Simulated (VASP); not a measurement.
Crystal: NaBeH3.

```
Na Be H
1.0
     3.34289    0.00000    0.00000
     0.00000    3.34289    0.00000
     0.00000    0.00000    3.34289
Na Be H
1 1 3
Cartesian
  1.6714 1.6714 1.6714
  0.0000 0.0000 0.0000
  1.6714 0.0000 0.0000
  0.0000 1.6714 0.0000
  0.0000 0.0000 1.6714
```

* Program: VASP 6.6.1
* Task: relaxation of cell and atoms
* Functional: LDA
* Potentials or basis: VASP PAW LDA potentials, release 64 (Na_pv, Be, H)
* Cutoff: 600 eV
* k mesh: 6 × 6 × 6
* Occupations: gaussian, width 0.01 eV
* Spin: no spin polarisation

At the start: pressure -3.2 GPa; volume 7.47 Å³/atom.

How do energy, volume and symmetry change on relaxing?

Over 3 steps the energy falls by 4.1 meV/atom and the volume is 7.10 Å³/atom (-5.0 %); space group Pm-3m (No. 221, to 0.1 Å) before and after.

The path:
| step | energy change (eV) | largest force (eV/Å) | pressure (GPa) | volume (Å³) |
| --- | --- | --- | --- | --- |
| 1 | 0.0000 | 0.0000 | -3.23 | 37.36 |
| 2 | -0.0132 | 0.0000 | -1.99 | 36.55 |
| 3 | -0.0205 | 0.0000 | -0.15 | 35.48 |

Final structure:
```
Na Be H
1.0
     3.28606    0.00000    0.00000
     0.00000    3.28606    0.00000
     0.00000    0.00000    3.28606
Na Be H
1 1 3
Direct
  0.50000 0.50000 0.50000
  0.00000 0.00000 0.00000
  0.50000 0.00000 0.00000
  0.00000 0.50000 0.00000
  0.00000 0.00000 0.50000
```

The LDA cell relaxation behind this (5 atoms in its input) took 26 s of wall time on one MPI rank of Intel Xeon 8481C. Command: `mpirun -np 1 vasp_std > vasp.out`. The host was shared with other jobs.
